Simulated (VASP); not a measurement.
# Nb (P6_3/mmc) in VASP: notebook

Nb is run at these levels: r2SCAN, PBEsol; tasks: single point, relaxation of cell and atoms.

Everything below comes from runs of VASP 6.6.1. Logs are shortened: lines on timing, memory, paths and dates and some standing lists are left out, and cuts for length are marked.

**1. The cell of the first run**

The structure is hexagonal, space group P6_3/mmc (No. 194). Conventional cell: a = 2.832 Å, b = 2.832 Å, c = 5.189 Å, α = 90.00°, β = 90.00°, γ = 120.00°. Within 3.7 Å of Nb (site symmetry -6m2) lie 12 Nb at 2.83 to 3.07 Å.

This isn't the form of Nb at room conditions, which is bcc.

**2. Single point, r2SCAN**

Contents of POSCAR:

```
Nb
1.0
    2.8324982268      0.0000000000      0.0000000000
   -1.4162491134      2.4530154206      0.0000000000
    0.0000000000      0.0000000000      5.1886177304
Nb
2
Direct
    0.3333333333      0.6666666667      0.2500000000
    0.6666666667      0.3333333333      0.7500000000
```

Contents of INCAR.step1:

```
ALGO = Normal ; EDIFF = 1E-4
ENCUT = 520 ; GGA = PE
ISMEAR = 0 ; LASPH = T
LCHARG = F ; LREAL = F
LWAVE = T ; NBANDS = 20
NELM = 80 ; PREC = Accurate
SIGMA = 0.1
```

Contents of INCAR.step2:

```
ALGO = Normal ; EDIFF = 1E-7
ENCUT = 520 ; ISIF = 2
ISMEAR = 0 ; ISTART = 1
LASPH = T ; LCHARG = F
LMIXTAU = T ; LREAL = F
LWAVE = F ; METAGGA = R2SCAN
NBANDS = 20 ; NELM = 80
PREC = Accurate ; SIGMA = 0.1
```

Contents of KPOINTS:

```
k-points
0
Gamma
  18 18 8
```

Potentials or basis: VASP PAW PBE potentials, release 64 (Nb_sv).

Command:

```bash
$ cat potpaw_PBE.64/Nb_sv/POTCAR > POTCAR
$ cp INCAR.step1 INCAR
$ mpirun -np 1 vasp_std > vasp.out
$ cp INCAR.step2 INCAR
$ mpirun -np 1 vasp_std > vasp.out
```

OUTCAR:

```text
EDIFF = 1E-7
   ENCUT = 520
   ISIF = 2
   ISMEAR = 0
   ISTART = 1
   LASPH = T
   LREAL = F
   METAGGA = R2SCAN
   NELM = 80
   PREC = Accurate

 ion  position               nearest neighbor table
   1  0.333  0.667  0.250-
   2  0.667  0.333  0.750-

  LATTYP: Found a hexagonal cell.
 ALAT       =     2.8324982268
 C/A-ratio  =     1.8318167621

  Lattice vectors:

 A1 = (   2.8324982268,   0.0000000000,   0.0000000000)
 A2 = (  -1.4162491134,   2.4530154206,   0.0000000000)
 A3 = (   0.0000000000,   0.0000000000,   5.1886177304)

Analysis of symmetry for initial positions (statically):
=====================================================================
 Subroutine PRICEL returns:
 Original cell was already a primitive cell.

 Routine SETGRP: Setting up the symmetry group for a
 hexagonal supercell.

 Subroutine GETGRP returns: Found 24 space group operations
 (whereof 12 operations were pure point group operations)
 out of a pool of 24 trial point group operations.

The static configuration has the point symmetry D_3d.
 The point group associated with its full space group is D_6h.

Analysis of symmetry for dynamics (positions and initial velocities):
=====================================================================
 Subroutine PRICEL returns:
 Original cell was already a primitive cell.

 Routine SETGRP: Setting up the symmetry group for a
 hexagonal supercell.

 Subroutine GETGRP returns: Found 24 space group operations
 (whereof 12 operations were pure point group operations)
 out of a pool of 24 trial point group operations.

The dynamic configuration has the point symmetry D_3d.
 The point group associated with its full space group is D_6h.

 Subroutine INISYM returns: Found 24 space group operations
 (whereof 12 operations are pure point group operations),
 and found     1 'primitive' translations

----------------------------------------------------------------------------------------

                                     Primitive cell

  volume of cell :      36.0514

  direct lattice vectors                    reciprocal lattice vectors
[... 79 lines left out ...]
   ISTART =      1    job   : 0-new  1-cont  2-samecut
   ICHARG =      0    charge: 1-file 2-atom 10-const
   ISPIN  =      1    spin polarized calculation?
   LNONCOLLINEAR =      F non collinear calculations
   LSORBIT =      F    spin-orbit coupling
   LASPH  =      T    aspherical Exc in radial PAW
   ENCUT  =  520.0 eV  38.22 Ry    6.18 a.u.   5.27  5.27  9.65*2*pi/ulx,y,z
   NELM   =     80;   NELMIN=  2; NELMDL=  0     # of ELM steps
   EDIFF  = 0.1E-06   stopping-criterion for ELM
   LREAL  =      F    real-space projection
   EDIFFG = 0.1E-05   stopping-criterion for IOM
   NSW    =      0    number of steps for IOM
   IBRION =     -1    ionic relax: 0-MD 1-quasi-New 2-CG
   NFREE  =      0    steps in history (QN), initial steepest desc. (CG)
   ISIF   =      2    stress and relaxation
   ISYM   =      2    0-nonsym 1-usesym 2-fastsym
   POTIM  = 0.5000    time-step for ionic-motion
   TEBEG  =    0.0;   TEEND  =   0.0 temperature during run
   PSTRESS=    0.0 pullay stress
   NELECT =      26.0000    total number of electrons
   NUPDOWN=      -1.0000    fix difference up-down
   EMIN   =  10.00;   EMAX   =-10.00  energy-range for DOS
   EFERMI =   0.00;   METHOD = LEGACY
   ISMEAR =     0;   SIGMA  =   0.10  broadening in eV -4-tet -1-fermi 0-gaus
   EFERMI_NEDOS =   21; number of points for ismear=-14 and -15
   IALGO  =     38    algorithm
   IMIX   =      4    mixing-type and parameters
     AMIX     =   0.40;   BMIX     =  1.00
     AMIX_MAG =   1.60;   BMIX_MAG =  1.00
  volume/ion in A,a.u.               =      18.03       121.64
  Fermi-wavevector in a.u.,A,eV,Ry     =   1.468111  2.774327 29.325296  2.155348
  Thomas-Fermi vector in A             =   2.583648
   LORBIT       =      0    0 simple, 1 ext, 2 COOP (PROOUT), +10 PAW based schemes
   METAGGA = R2SCAN    functional components
   LHFCALC =     F    Hartree Fock is set to
   AEXX    =    0.0000 exact exchange contribution
   IVDW    =     0    specifies the selected vdW correction
   LEPSILON=     F    determine dielectric tensor
   LRPA    =     F    only Hartree local field effects (RPA)
 non-spin polarized calculation
 Gauss-broadening in eV      SIGMA  =   0.10
  energy-cutoff  :      520.00
  volume of cell :       36.05
 maximum number of plane-waves:       988
 NGX is ok and might be reduce to    24
   NGX = 11   NGY = 11   NGZ = 19

 number of electron      25.9999999 magnetization

 Free energy of the ion-electron system (eV)
  ---------------------------------------------------
  ext. energy  EPLUGINS =         0.00000000
  ---------------------------------------------------
  free energy    TOTEN  =       -49.05960659 eV

  energy without entropy =      -49.04809257  energy(sigma->0) =      -49.05384958

 E-fermi :  11.5435     XC(G=0): -13.5937

 val. band max:       11.5365453969   @ k =   0.1667   0.0000   0.3750
 cond. band min:      11.5638700299   @ k =   0.1111   0.0000   0.0000
 fundamental gap:      0.0273246330
 Fermi energy:        11.5434719138

 k-point     1 :       0.0000    0.0000    0.0000
  band No.  band energies     occupation
      1     -45.0038      2.00000
      2     -44.8481      2.00000
      3     -20.8522      2.00000
      4     -19.7539      2.00000
      5     -19.5019      2.00000
      6     -19.5019      2.00000
[... 541 lines left out ...]
     19      18.7278      0.00000
     20      21.0133      0.00000

 [... further k-points ...]

------------------------ aborting loop because EDIFF is reached ----------------------------------------

  FORCE on cell =-STRESS in cart. coord.  units (eV):
  Direction    XX          YY          ZZ          XY          YZ          ZX
  --------------------------------------------------------------------------------------
  -------------------------------------------------------------------------------------
  Total        1.0894232      1.0894232      1.0866247      0.0000000      0.0000000      0.0000000
  in kB       48.4156311     48.4156311     48.2912607      0.0000000      0.0000000      0.0000000
  external PRESSURE =      48.3741743 kB  Pullay stress =       0.0000000 kB

 VOLUME and BASIS-vectors are now :
 -----------------------------------------------------------------------------
  energy-cutoff  :      520.00
  volume of cell :       36.05
      direct lattice vectors                 reciprocal lattice vectors
     2.832498227  0.000000000  0.000000000     0.353045234  0.203830761  0.000000000
    -1.416249113  2.453015421  0.000000000     0.000000000  0.407661522  0.000000000
     0.000000000  0.000000000  5.188617730     0.000000000  0.000000000  0.192729558

 POSITION                                       TOTAL-FORCE (eV/Angst)
 -----------------------------------------------------------------------------------
     -0.00000      1.63534      1.29715        -0.000000     -0.000000      0.000000
      1.41625      0.81767      3.89146         0.000000      0.000000      0.000000
 -----------------------------------------------------------------------------------
    total drift:                               -0.000000      0.000000     -0.000000

  FREE ENERGIE OF THE ION-ELECTRON SYSTEM (eV)
  ---------------------------------------------------
  free  energy   TOTEN  =       -49.0596065881 eV

  energy  without entropy=      -49.0480925671  energy(sigma->0) =      -49.05384958
```

OUTCAR.step1:

```text
EDIFF = 1E-4
   ENCUT = 520
   GGA = PE
   ISMEAR = 0
   LASPH = T
[... 776 lines left out ...]
 -----------------------------------------------------------------------------------
     -0.00000      1.63534      1.29715        -0.000000      0.000000      0.000000
      1.41625      0.81767      3.89146         0.000000     -0.000000      0.000000
 -----------------------------------------------------------------------------------
    total drift:                               -0.000000      0.000000     -0.000000

  FREE ENERGIE OF THE ION-ELECTRON SYSTEM (eV)
  ---------------------------------------------------
  free  energy   TOTEN  =       -19.8308152949 eV

  energy  without entropy=      -19.8184104805  energy(sigma->0) =      -19.82461289
```

Wall time 2.9 min (1 thread of Intel Xeon 6975P-C (Granite Rapids), shared host); peak memory 0.24 GiB.

What came out:

| Item | Value |
| --- | --- |
| Free energy | -49.0596 eV |
| Pressure | 4.8 GPa |
| Band gap on the k mesh | zero (bands 13 and 14 overlap by 3.13 eV) |

Caveat: the cell stands under pressure; the PAW data sets were made with another functional, which shifts forces and pressure a little.

**3. Relaxation of cell and atoms, PBEsol**

Contents of INCAR:

```
SYSTEM = Nb
  PREC = Accurate
  ENCUT = 600
  EDIFF = 1E-6
  ISMEAR = 0
  SIGMA = 0.1
  LREAL = .FALSE.
  LASPH = .TRUE.
  NELM = 60
  ALGO = Fast
  ISIF = 3
  LWAVE = .FALSE.
  LCHARG = .FALSE.
  GGA = PS
  IBRION = 2
  NSW = 100
  EDIFFG = -0.005
```

Contents of KPOINTS:

```
regular mesh
0
G
  18 18 8
  0 0 0
```

Contents of POSCAR:

```
Nb
1.0
    2.8160006945      0.0000000000      0.0000000000
   -1.4080003472      2.4387281385      0.0000000000
    0.0000000000      0.0000000000      5.2457630571
Nb
2
Direct
    0.3333333333      0.6666666667      0.2500000000
    0.6666666667      0.3333333333      0.7500000000
```

Potentials or basis: VASP PAW PBE potentials, release 64 (Nb_sv).

Command:

```bash
$ cat potpaw_PBE.64/Nb_sv/POTCAR > POTCAR
$ mpirun -np 1 vasp_std > vasp.out
```

Wall time 5.6 min (1 thread of Intel Xeon 6975P-C (Granite Rapids), shared host); peak memory 0.26 GiB.

Results (log left out):

| Item | Value |
| --- | --- |
| Free energy | -21.2922 eV |
| Relaxed volume | 18.00 Å³/atom |
| Relaxed cell | a = 2.832 Å, b = 2.832 Å, c = 5.186 Å, α = 90.00°, β = 90.00°, γ = 120.00° |
| Space group after relaxing (to 0.1 Å) | P6_3/mmc (No. 194) |
| Energy gained by relaxing | 2.1 meV/atom |
| Ionic steps | 6 |
| Pressure after relaxing | 0.0 GPa |
| Band gap on the k mesh | zero (bands 13 and 14 overlap by 3.07 eV) |

The path:
```tsv
step	energy change (eV)	largest force (eV/Å)	pressure (GPa)	volume (Å³)
1	0.0000	0.0000	0.16	36.03
2	-0.0040	0.0000	-0.60	36.12
3	-0.0040	0.0000	-0.54	36.11
4	-0.0037	0.0000	0.85	35.81
5	-0.0042	0.0000	0.06	36.00
6	-0.0042	0.0000	0.01	36.01
```

Final structure:
```cif
data_structure
_symmetry_space_group_name_H-M 'P 1'
_symmetry_Int_Tables_number 1
_cell_length_a 2.8316
_cell_length_b 2.8316
_cell_length_c 5.1855
_cell_angle_alpha 90.000
_cell_angle_beta 90.000
_cell_angle_gamma 120.000
_cell_volume 36.01
loop_
_atom_site_label
_atom_site_type_symbol
_atom_site_fract_x
_atom_site_fract_y
_atom_site_fract_z
_atom_site_occupancy
Nb1 Nb 0.33333 0.66667 0.25000 1
Nb2 Nb 0.66667 0.33333 0.75000 1
```

Levels at points of the mesh, in eV from the Fermi level:
| k point | band 10 | band 11 | band 12 | band 13 | band 14 | band 15 | band 16 | band 17 |
| --- | --- | --- | --- | --- | --- | --- | --- | --- |
| (0.00, 0.00, 0.00) | -4.02 | -1.07 | 0.31 | 0.31 | 0.51 | 0.77 | 0.77 | 2.67 |
| (0.50, 0.00, 0.00) | -3.44 | -3.43 | -0.60 | 0.34 | 0.38 | 0.73 | 4.63 | 5.86 |
| (0.00, 0.00, 0.50) | -4.71 | -1.31 | -1.31 | 0.37 | 0.37 | 0.37 | 0.37 | 3.81 |
| (0.50, 0.00, 0.50) | -3.98 | -2.53 | -2.53 | 2.18 | 2.18 | 2.27 | 2.27 | 5.18 |

Caveat: the PAW data sets were made with another functional, which shifts forces and pressure a little.

The gap in the log of VASP goes by the Fermi energy; the results here count the filled bands.